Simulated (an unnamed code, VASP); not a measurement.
La2Os in VASP and in the unnamed code

INCAR

```
SYSTEM = La2Os
PREC = Accurate
ENCUT = 520
EDIFF = 1E-7
ISMEAR = 0
SIGMA = 0.1
LREAL = .False.
LASPH = .True.
NELM = 150
ALGO = Normal
ISIF = 2
LWAVE = .False.
LCHARG = .True.
ISPIN = 2
MAGMOM = 0 0 1
LORBIT = 11
LMAXMIX = 6
GGA = PE
LELF = .True.
LVHAR = .True.
NBANDS = 26
```

KPOINTS

```
regular mesh
0
Gamma
  6 6 4
  0 0 0
```

Contents of POSCAR:

```
La2Os
1.0
    4.2560972000      0.0000000000      0.0000000000
   -2.1280486000      3.6858883000      0.0000000000
    0.0000000000      0.0000000000      6.5150012000
La Os
2 1
Direct
    0.3333333000      0.6666667000      0.2240890000
    0.6666667000      0.3333333000      0.7759110000
    0.0000000000      0.0000000000      0.0000000000
```

Input for the unnamed code:

```yaml
crystal:
  lattice:
    - [4.2560972, 0.0, 0.0]
    - [-2.1280486, 3.6858883, 0.0]
    - [0.0, 0.0, 6.5150012]
  atoms:
    - { symbol: La, position: [0.3333333, 0.6666667, 0.224089] }
    - { symbol: La, position: [0.6666667, 0.3333333, 0.775911] }
    - { symbol: Os, position: [0.0, 0.0, 0.0], spin: 1.0 }
basis:
  ecutwfc: 420
kpoints:
  mp_grid: { grid: [6, 6, 4] }
hamiltonian:
  xc: pbe
scf:
  occupations: { method: gaussian, width: 0.1 }
  lower_state_search: "off"
output:
  forces: true
  stress: true
  eigenvalues: true
  populations: true
magnetization:
  spin_polarized: true
```

Change from the starting cell: relaxed end of: species swapped into the Te2Rh type (P-3m1, No. 164).

Alike in both runs: task single point; functional PBE; k mesh 6 × 6 × 4; occupations gaussian, width 0.1 eV; collinear spin.

```csv
,VASP,unnamed code
version,VASP 6.6.1,unnamed code
potentials or method,"VASP PAW PBE potentials, release 64 (La, Os)","scalar-relativistic, plane waves, PAW"
plane-wave cutoff (eV),520,420
valence electrons in the cell,30,38
```

```tsv
	VASP	unnamed code	unnamed code less VASP
gap on the k mesh at the Fermi level (eV)	none	none	-
pressure (GPa)	0.2	0.1	-0.11
traceless stress, the component that is largest in VASP (GPa)	-0.10	-0.08	+0.022
rms of the force components (eV/Å)	0.005	0.005	0.0000
net moment per atom (μB)	0.00	0.00	0.000
```

Atom by atom the forces differ by 0.009 eV/Å (rms over components). A gap of «none» marks a metal or a gap that the smearing closes. VASP's potentials hold 30 valence electrons a cell and the unnamed code's 38, so a difference there can come from the potentials and not from the codes. The unnamed code's warnings: seeded moment not kept.

Neither program's run includes spin-orbit coupling.

Run times:

- unnamed code: 7 s of wall time on 1 thread of an Intel Xeon 6975P-C (Granite Rapids), started by `dft run input.yaml --threads 1 --pin off --max-ram 3072MiB --backend cpu --events-out ev --progress --plain --runs-dir out`.

Each run was timed once on a shared host, so it is rough. A time includes anything else that the run computed. The unnamed code was a development build. These times show the scale of the cost.
